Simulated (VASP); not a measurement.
Set up this calculation in VASP 6.6.1, as the native input.

| Property | Result |
| --- | --- |
| Task | single point |
| Functional | PBEsol |
| Potentials or basis | VASP PAW PBE potentials, release 64 (Ga_d, As) |
| Cutoff | 500 eV |
| k mesh | 10 × 10 × 10 |
| Occupations | gaussian, width 0.01 eV |
| Spin | no spin polarisation |
| Dipole correction | no |
| Further INCAR settings | ALGO = Normal; EDIFF = 1e-06; NBANDS = 16 |

The structure of GaAs lies in POSCAR:

```
GaAs
1.0
   -0.0216132464      2.8363978602      2.8580111066
    2.8363978602     -0.0216132464      2.8580111066
    2.8147846138      2.8147846138      0.0000000000
Ga As
1 1
Direct
   -0.0010120431     -0.0010120431      0.0010120431
    0.2510120431      0.2510120431      0.2489879569
```

One way to write it, as run:

INCAR

```
SYSTEM = GaAs
  PREC = Accurate
  ENCUT = 500
  EDIFF = 1E-6
  ISMEAR = 0
  SIGMA = 0.01
  LREAL = .False.
  LASPH = .True.
  NELM = 120
  ALGO = Normal
  ISIF = 2
  LWAVE = .False.
  LCHARG = .False.
  GGA = PS
  NBANDS = 16
  GGA_COMPAT = .False.
```

KPOINTS

```
Automatic mesh
0
Gamma
  10 10 10
  0 0 0
```

Potentials or basis: VASP PAW PBE potentials, release 64 (Ga_d, As).

Run with:

```console
$ cat potpaw_PBE.64/Ga_d/POTCAR potpaw_PBE.64/As/POTCAR > POTCAR
$ mpirun -np 1 vasp_std > vasp.out
```

It gave:

The pressure is -0.8 GPa and the band gap on the k mesh is 0.25 eV.

Caveat: the PAW data sets were made with another functional, which shifts forces and pressure a little.

Wall time 92 s on 1 thread of Intel(R) Xeon(R) Platinum 8375C CPU @ 2.90GHz (Ice Lake) (shared host), peak memory 0.26 GiB.
